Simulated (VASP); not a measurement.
# Ga (I-43d) in VASP: notebook

Runs on Ga. Level: PBE. Tasks: single point.

Everything below comes from runs of VASP 6.6.1. Logs are shortened: lines on timing, memory, paths and dates and some standing lists are left out, and cuts for length are marked.

**1. The cell of the first run**

Symmetry: I-43d, No. 220, cubic system. Conventional cell: a = 6.165 Å, b = 6.165 Å, c = 6.165 Å, α = 90.00°, β = 90.00°, γ = 90.00°. Ga (site symmetry -4) has 12 Ga at 2.88 to 3.45 Å within 3.8 Å.

**2. Single point, PBE (19.52 Å³/atom)**

INCAR

```
PREC = Accurate
ENCUT = 520
EDIFF = 1E-6
ISMEAR = 0
SIGMA = 0.1
LREAL = F
LASPH = T
NELM = 100
ALGO = Fast
ISIF = 2
LWAVE = F
LCHARG = F
GGA = PE
NBANDS = 48
```

KPOINTS

```
Automatic mesh
0
Gamma
  8 8 8
```

POSCAR

```
Ga
1.0
   -3.0823223086      3.0823223086      3.0823223086
    3.0823223086     -3.0823223086      3.0823223086
    3.0823223086      3.0823223086     -3.0823223086
Ga
6
Direct
    0.2500000000      0.1250000000      0.8750000000
    0.1250000000      0.8750000000      0.2500000000
    0.7500000000      0.3750000000      0.6250000000
    0.8750000000      0.2500000000      0.1250000000
    0.6250000000      0.7500000000      0.3750000000
    0.3750000000      0.6250000000      0.7500000000
```

Potentials or basis: VASP PAW PBE potentials, release 64 (Ga_d).

Command:

```
> cat potpaw_PBE.64/Ga_d/POTCAR > POTCAR
> mpirun -np 1 vasp_std > vasp.out
```

OUTCAR:

```text
PREC = Accurate
   ENCUT = 520
   EDIFF = 1E-6
   ISMEAR = 0
   LREAL = F
   LASPH = T
   NELM = 100
   ISIF = 2
   GGA = PE

 ion  position               nearest neighbor table
   1  0.250  0.125  0.875-   4 2.88   5 2.88   2 2.88   4 2.88   6 2.88   2 2.88   6 2.88   5 2.88

   2  0.125  0.875  0.250-   1 2.88   1 2.88   4 2.88   5 2.88   3 2.88   5 2.88   3 2.88   4 2.88

   3  0.750  0.375  0.625-   2 2.88   4 2.88   5 2.88   6 2.88   4 2.88   5 2.88   6 2.88   2 2.88

   4  0.875  0.250  0.125-   6 2.88   1 2.88   2 2.88   3 2.88   3 2.88   1 2.88   2 2.88   6 2.88

   5  0.625  0.750  0.375-   1 2.88   3 2.88   2 2.88   3 2.88   6 2.88   6 2.88   1 2.88   2 2.88

   6  0.375  0.625  0.750-   5 2.88   1 2.88   3 2.88   5 2.88   1 2.88   4 2.88   3 2.88   4 2.88

  LATTYP: Found a body centered cubic cell.
 ALAT       =     6.1646446172

  Lattice vectors:

 A1 = (  -3.0823223086,   3.0823223086,   3.0823223086)
 A2 = (   3.0823223086,  -3.0823223086,   3.0823223086)
 A3 = (   3.0823223086,   3.0823223086,  -3.0823223086)

Analysis of symmetry for initial positions (statically):
=====================================================================
 Subroutine PRICEL returns:
 Original cell was already a primitive cell.

 Routine SETGRP: Setting up the symmetry group for a
 body centered cubic supercell.

 Subroutine GETGRP returns: Found 24 space group operations
 (whereof  3 operations were pure point group operations)
 out of a pool of 48 trial point group operations.

The static configuration has the point symmetry C_3 .
 The point group associated with its full space group is T_d .

Analysis of symmetry for dynamics (positions and initial velocities):
=====================================================================
 Subroutine PRICEL returns:
 Original cell was already a primitive cell.

 Routine SETGRP: Setting up the symmetry group for a
 body centered cubic supercell.

 Subroutine GETGRP returns: Found 24 space group operations
 (whereof  3 operations were pure point group operations)
 out of a pool of 48 trial point group operations.

The dynamic configuration has the point symmetry C_3 .
 The point group associated with its full space group is T_d .

 Subroutine INISYM returns: Found 24 space group operations
 (whereof  3 operations are pure point group operations),
 and found     1 'primitive' translations

----------------------------------------------------------------------------------------

                                     Primitive cell

  volume of cell :     117.1370

  direct lattice vectors                    reciprocal lattice vectors
    -3.082322309  3.082322309  3.082322309     0.000000000  0.162215353  0.162215353
     3.082322309 -3.082322309  3.082322309     0.162215353  0.000000000  0.162215353
     3.082322309  3.082322309 -3.082322309     0.162215353  0.162215353  0.000000000

  length of vectors
     5.338738844  5.338738844  5.338738844     0.229407152  0.229407152  0.229407152

  position of ions in fractional coordinates (direct lattice)
     0.250000000  0.125000000  0.875000000
     0.125000000  0.875000000  0.250000000
     0.750000000  0.375000000  0.625000000
     0.875000000  0.250000000  0.125000000
     0.625000000  0.750000000  0.375000000
     0.375000000  0.625000000  0.750000000

  ion indices of the primitive-cell ions
   primitive index   ion index
                 1           1
                 2           2
                 3           3
                 4           4
                 5           5
                 6           6

----------------------------------------------------------------------------------------

 KPOINTS: Automatic mesh

Automatic generation of k-mesh.
 Grid dimensions read from file:
 generate k-points for:    8    8    8

 Generating k-lattice:

  Cartesian coordinates                     Fractional coordinates (reciprocal lattice)
     0.000000000  0.020276919  0.020276919     0.125000000  0.000000000  0.000000000
     0.020276919  0.000000000  0.020276919     0.000000000  0.125000000  0.000000000
     0.020276919  0.020276919  0.000000000     0.000000000  0.000000000  0.125000000

  Length of vectors
     0.028675894  0.028675894  0.028675894

  Shift w.r.t. Gamma in fractional coordinates (k-lattice)
     0.000000000  0.000000000  0.000000000

 Subroutine IBZKPT returns following result:
 ===========================================

 Found     29 irreducible k-points:

 Following reciprocal coordinates:
            Coordinates               Weight
  0.000000  0.000000  0.000000      1.000000
  0.125000  0.000000  0.000000     12.000000
  0.250000  0.000000  0.000000     12.000000
  0.375000  0.000000  0.000000     12.000000
  0.500000  0.000000  0.000000      6.000000
  0.125000  0.125000  0.000000     24.000000
[... 16 lines left out ...]
 -0.250000  0.250000  0.250000      6.000000
 -0.375000  0.375000  0.250000     24.000000
 [... further k-points ...]
   k-points           NKPTS =     29   k-points in BZ     NKDIM =     29   number of bands    NBANDS=     48
   number of dos      NEDOS =    301   number of ions     NIONS =      6
   total plane-waves  NPLWV =  64000
   dimension x,y,z NGX =    40 NGY =   40 NGZ =   40
   dimension x,y,z NGXF=    80 NGYF=   80 NGZF=   80
   ions per type =               6
   NGX,Y,Z   is equivalent  to a cutoff of  12.46, 12.46, 12.46 a.u.
   NGXF,Y,Z  is equivalent  to a cutoff of  24.91, 24.91, 24.91 a.u.
 SYSTEM =  unknown system
   PREC   = accura    normal or accurate (medium, high low for compatibility)
   ISTART =      0    job   : 0-new  1-cont  2-samecut
   ICHARG =      2    charge: 1-file 2-atom 10-const
   ISPIN  =      1    spin polarized calculation?
   LNONCOLLINEAR =      F non collinear calculations
   LSORBIT =      F    spin-orbit coupling
   LASPH  =      T    aspherical Exc in radial PAW
   ENCUT  =  520.0 eV  38.22 Ry    6.18 a.u.   9.93  9.93  9.93*2*pi/ulx,y,z
   NELM   =    100;   NELMIN=  2; NELMDL= -5     # of ELM steps
   EDIFF  = 0.1E-05   stopping-criterion for ELM
   LREAL  =      F    real-space projection
   EDIFFG = 0.1E-04   stopping-criterion for IOM
   NSW    =      0    number of steps for IOM
   IBRION =     -1    ionic relax: 0-MD 1-quasi-New 2-CG
   NFREE  =      0    steps in history (QN), initial steepest desc. (CG)
   ISIF   =      2    stress and relaxation
   ISYM   =      2    0-nonsym 1-usesym 2-fastsym
   POTIM  = 0.5000    time-step for ionic-motion
   TEBEG  =    0.0;   TEEND  =   0.0 temperature during run
   PSTRESS=    0.0 pullay stress
   NELECT =      78.0000    total number of electrons
   NUPDOWN=      -1.0000    fix difference up-down
   EMIN   =  10.00;   EMAX   =-10.00  energy-range for DOS
   EFERMI =   0.00;   METHOD = LEGACY
   ISMEAR =     0;   SIGMA  =   0.10  broadening in eV -4-tet -1-fermi 0-gaus
   EFERMI_NEDOS =   21; number of points for ismear=-14 and -15
   IALGO  =     68    algorithm
   IMIX   =      4    mixing-type and parameters
     AMIX     =   0.40;   BMIX     =  1.00
     AMIX_MAG =   1.60;   BMIX_MAG =  1.00
  volume/ion in A,a.u.               =      19.52       131.75
  Fermi-wavevector in a.u.,A,eV,Ry     =   1.429580  2.701514 27.806194  2.043698
  Thomas-Fermi vector in A             =   2.549518
   LORBIT       =      0    0 simple, 1 ext, 2 COOP (PROOUT), +10 PAW based schemes
   GGA     = PE    functional components
   LHFCALC =     F    Hartree Fock is set to
   AEXX    =    0.0000 exact exchange contribution
   IVDW    =     0    specifies the selected vdW correction
   LEPSILON=     F    determine dielectric tensor
   LRPA    =     F    only Hartree local field effects (RPA)
 non-spin polarized calculation
 RMM-DIIS sequential band-by-band and
 Gauss-broadening in eV      SIGMA  =   0.10
  energy-cutoff  :      520.00
  volume of cell :      117.14
 maximum number of plane-waves:      3252
   NGX = 19   NGY = 19   NGZ = 19

 number of electron      77.9999941 magnetization

 Free energy of the ion-electron system (eV)
  ---------------------------------------------------
  ext. energy  EPLUGINS =         0.00000000
  ---------------------------------------------------
  free energy    TOTEN  =       -17.26884125 eV

  energy without entropy =      -17.25599814  energy(sigma->0) =      -17.26241969

 E-fermi :   5.1449     XC(G=0): -10.8313

 val. band max:        5.1170146938   @ k =  -0.1250   0.1250   0.1250
 cond. band min:       5.1991349987   @ k =   0.1250   0.1250   0.0000
 fundamental gap:      0.0821203049
 Fermi energy:         5.1448638152

 k-point     1 :       0.0000    0.0000    0.0000
  band No.  band energies     occupation
      1      -9.7803      2.00000
      2      -9.7514      2.00000
      3      -9.7514      2.00000
      4      -9.7251      2.00000
      5      -9.7251      2.00000
      6      -9.7251      2.00000
[... 40 lines left out ...]
     47      10.9161      0.00000
     48      10.9162      0.00000

 k-point     2 :       0.1250    0.0000    0.0000
  band No.  band energies     occupation
      1      -9.7776      2.00000
      2      -9.7653      2.00000
      3      -9.7635      2.00000
      4      -9.7466      2.00000
      5      -9.7374      2.00000
      6      -9.7368      2.00000
[... 40 lines left out ...]
     47      11.3709      0.00000
     48      12.4958      0.00000

 k-point     3 :       0.2500    0.0000    0.0000
  band No.  band energies     occupation
      1      -9.7937      2.00000
      2      -9.7898      2.00000
      3      -9.7747      2.00000
      4      -9.7644      2.00000
      5      -9.7477      2.00000
      6      -9.7381      2.00000
[... 1060 lines left out ...]
     47      10.8395      0.00000
     48      11.4946      0.00000

 k-point    24 :      -0.3750    0.3750    0.2500
  band No.  band energies     occupation
      1      -9.8120      2.00000
      2      -9.8094      2.00000
      3      -9.7978      2.00000
      4      -9.7948      2.00000
      5      -9.7731      2.00000
      6      -9.7616      2.00000
[... 40 lines left out ...]
     47      10.6082      0.00000
     48      11.0024      0.00000

 [... further k-points ...]

------------------------ aborting loop because EDIFF is reached ----------------------------------------

  FORCE on cell =-STRESS in cart. coord.  units (eV):
  Direction    XX          YY          ZZ          XY          YZ          ZX
  --------------------------------------------------------------------------------------
  -------------------------------------------------------------------------------------
  Total       -0.9908333     -0.9908333     -0.9908333      0.0000000     -0.0000000      0.0000000
  in kB      -13.5524254    -13.5524254    -13.5524254      0.0000000     -0.0000000      0.0000000
  external PRESSURE =     -13.5524254 kB  Pullay stress =       0.0000000 kB

 VOLUME and BASIS-vectors are now :
 -----------------------------------------------------------------------------
  energy-cutoff  :      520.00
  volume of cell :      117.14
      direct lattice vectors                 reciprocal lattice vectors
    -3.082322309  3.082322309  3.082322309     0.000000000  0.162215353  0.162215353
     3.082322309 -3.082322309  3.082322309     0.162215353  0.000000000  0.162215353
     3.082322309  3.082322309 -3.082322309     0.162215353  0.162215353  0.000000000

 POSITION                                       TOTAL-FORCE (eV/Angst)
 -----------------------------------------------------------------------------------
      2.31174      3.08232     -1.54116        -0.000000      0.000000     -0.000000
      3.08232     -1.54116      2.31174         0.000000      0.000000      0.000000
      0.77058      3.08232      1.54116         0.000000     -0.000000      0.000000
     -1.54116      2.31174      3.08232        -0.000000     -0.000000     -0.000000
      1.54116      0.77058      3.08232         0.000000      0.000000      0.000000
      3.08232      1.54116      0.77058        -0.000000      0.000000     -0.000000
 -----------------------------------------------------------------------------------
    total drift:                               -0.000000     -0.000000     -0.000000

  FREE ENERGIE OF THE ION-ELECTRON SYSTEM (eV)
  ---------------------------------------------------
  free  energy   TOTEN  =       -17.2688412482 eV

  energy  without entropy=      -17.2559981358  energy(sigma->0) =      -17.26241969
```

Wall time 2 min (1 thread of Intel Xeon 6975P-C (Granite Rapids), shared host); peak memory 0.29 GiB.

What came out:

- Free energy: -17.2688 eV
- Pressure: -1.4 GPa
- Band gap on the k mesh: zero (bands 39 and 40 overlap by 3.51 eV)

**3. Single point, PBE (20.09 Å³/atom)**

This run uses another cell than the first one, of 20.09 Å³/atom.

INCAR

```
PREC = Accurate ; ENCUT = 520
EDIFF = 1E-7 ; ISMEAR = 0
SIGMA = 0.1 ; LREAL = F
LASPH = T ; NELM = 80
ALGO = Fast ; ISIF = 2
LWAVE = F ; LCHARG = F
GGA = PE ; NBANDS = 48
```

KPOINTS

```
regular mesh
0
Gamma
  8 8 8
```

Edit POSCAR of step 2 so:

```diff
@@ -2,5 +2,5 @@
 1.0
-   -3.0823223086      3.0823223086      3.0823223086
-    3.0823223086     -3.0823223086      3.0823223086
-    3.0823223086      3.0823223086     -3.0823223086
+   -3.1119618413      3.1119618413      3.1119618413
+    3.1119618413     -3.1119618413      3.1119618413
+    3.1119618413      3.1119618413     -3.1119618413
 Ga
```

Potentials or basis: VASP PAW PBE potentials, release 64 (Ga_d).

Command:

```
> cat potpaw_PBE.64/Ga_d/POTCAR > POTCAR
> mpirun -np 1 vasp_std > vasp.out
```

Wall time 2 min (1 thread of Intel Xeon 6975P-C (Granite Rapids), shared host); peak memory 0.3 GiB.

The run converged. Its results:

```
Free energy            : -17.2299 eV
Pressure               : -2.4 GPa
Band gap on the k mesh : zero (bands 39 and 40 overlap by 3.38 eV)
```

Levels at points of the mesh, in eV from the Fermi level:
```csv
k point,band 35,band 36,band 37,band 38,band 39,band 40,band 41,band 42,band 43,band 44
"(0.00, 0.00, 0.00)",-3.06,-3.06,-1.98,-1.98,-1.98,-1.64,-1.64,-1.64,-1.52,4.89
"(0.50, 0.00, 0.00)",-4.24,-4.24,-0.71,-0.71,-0.52,-0.52,2.72,2.72,3.02,3.02
"(0.50, 0.50, 0.50)",-6.61,-6.61,1.44,1.44,1.46,1.46,1.46,1.46,1.46,1.46
```

(Continued in part 2 of 2.)

The gap in the log of VASP goes by the Fermi energy; the results here count the filled bands.